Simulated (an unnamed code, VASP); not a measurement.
## One calculation of ZrO2, two programs

```
Zr O
1.0
    10.37854    0.00000   -0.02348
     0.00000   10.48344    0.00000
    -1.78365    0.00000   10.60928
Zr O
32 64
Direct
  0.36216 0.47796 0.39492
  0.36216 0.27204 0.14492
  0.13784 0.22796 0.35508
  0.13784 0.02204 0.10508
  0.36216 0.47796 0.89492
  0.36216 0.27204 0.64492
  0.13784 0.22796 0.85508
  0.13784 0.02204 0.60508
  0.36216 0.97796 0.39492
  0.36216 0.77204 0.14492
  0.13784 0.72796 0.35508
  0.13784 0.52204 0.10508
  0.36216 0.97796 0.89492
  0.36216 0.77204 0.64492
  0.13784 0.72796 0.85508
  0.13784 0.52204 0.60508
  0.86216 0.47796 0.39492
  0.86216 0.27204 0.14492
  0.63784 0.22796 0.35508
  0.63784 0.02204 0.10508
  0.86216 0.47796 0.89492
  0.86216 0.27204 0.64492
  0.63784 0.22796 0.85508
  0.63784 0.02204 0.60508
  0.86216 0.97796 0.39492
  0.86216 0.77204 0.14492
  0.63784 0.72796 0.35508
  0.63784 0.52204 0.10508
  0.86216 0.97796 0.89492
  0.86216 0.77204 0.64492
  0.63784 0.72796 0.85508
  0.63784 0.52204 0.60508
  0.03242 0.08683 0.42510
  0.03242 0.16317 0.17510
  0.27458 0.12837 0.01242
  0.22542 0.37837 0.23758
  0.27458 0.12163 0.26242
  0.22542 0.37163 0.48758
  0.46758 0.33683 0.32490
  0.46758 0.41317 0.07490
  0.03242 0.08683 0.92510
  0.03242 0.16317 0.67510
  0.27458 0.12837 0.51242
  0.22542 0.37837 0.73758
  0.27458 0.12163 0.76242
  0.22542 0.37163 0.98758
  0.46758 0.33683 0.82490
  0.46758 0.41317 0.57490
  0.03242 0.58683 0.42510
  0.03242 0.66317 0.17510
  0.27458 0.62837 0.01242
  0.22542 0.87837 0.23758
  0.27458 0.62163 0.26242
  0.22542 0.87163 0.48758
  0.46758 0.83683 0.32490
  0.46758 0.91317 0.07490
  0.03242 0.58683 0.92510
  0.03242 0.66317 0.67510
  0.27458 0.62837 0.51242
  0.22542 0.87837 0.73758
  0.27458 0.62163 0.76242
  0.22542 0.87163 0.98758
  0.46758 0.83683 0.82490
  0.46758 0.91317 0.57490
  0.53242 0.08683 0.42510
  0.53242 0.16317 0.17510
  0.77458 0.12837 0.01242
  0.72542 0.37837 0.23758
  0.77458 0.12163 0.26242
  0.72542 0.37163 0.48758
  0.96758 0.33683 0.32490
  0.96758 0.41317 0.07490
  0.53242 0.08683 0.92510
  0.53242 0.16317 0.67510
  0.77458 0.12837 0.51242
  0.72542 0.37837 0.73758
  0.77458 0.12163 0.76242
  0.72542 0.37163 0.98758
  0.96758 0.33683 0.82490
  0.96758 0.41317 0.57490
  0.53242 0.58683 0.42510
  0.53242 0.66317 0.17510
  0.77458 0.62837 0.01242
  0.72542 0.87837 0.23758
  0.77458 0.62163 0.26242
  0.72542 0.87163 0.48758
  0.96758 0.83683 0.32490
  0.96758 0.91317 0.07490
  0.53242 0.58683 0.92510
  0.53242 0.66317 0.67510
  0.77458 0.62837 0.51242
  0.72542 0.87837 0.73758
  0.77458 0.62163 0.76242
  0.72542 0.87163 0.98758
  0.96758 0.83683 0.82490
  0.96758 0.91317 0.57490
```

Alike in both runs: functional PBE; k mesh 1 × 1 × 1; occupations fermi-dirac, width 0.01 eV; no spin polarisation.

The unnamed code relaxed the structure, and its values are those at the end. VASP's run is a single point on that final structure, the one shown.

|  | VASP | unnamed code |
| --- | --- | --- |
| version | VASP 6.6.1 | unnamed code |
| potentials or method | VASP PAW PBE potentials, release 64 (Zr_sv, O), cutoff 600 eV | plane-wave PAW DFT |
| valence electrons in the cell | 768 | 768 |

The unnamed code gave:

| Quantity | Value |
| --- | --- |
| rms of the force components (eV/Å) | 0.005 |

Q: What did VASP give for the same quantities?

A: rms of the force components (eV/Å): 0.008.

The k mesh is coarse, so the values compare programs but aren't converged.

How long it took:

- unnamed code: 19 s of wall time on 8 threads of an Intel Xeon at 2.5 GHz (Skylake/Cascade Lake), started by `dft run input.yaml --threads 8 --pin off --max-ram 19783MiB --backend cpu --events-out ev --progress --plain --runs-dir out`.

Each time is that of a single run on a host shared with other jobs, which can slow it. The unnamed code's time covers its whole relaxation, of 2 steps. The unnamed code was a development build.
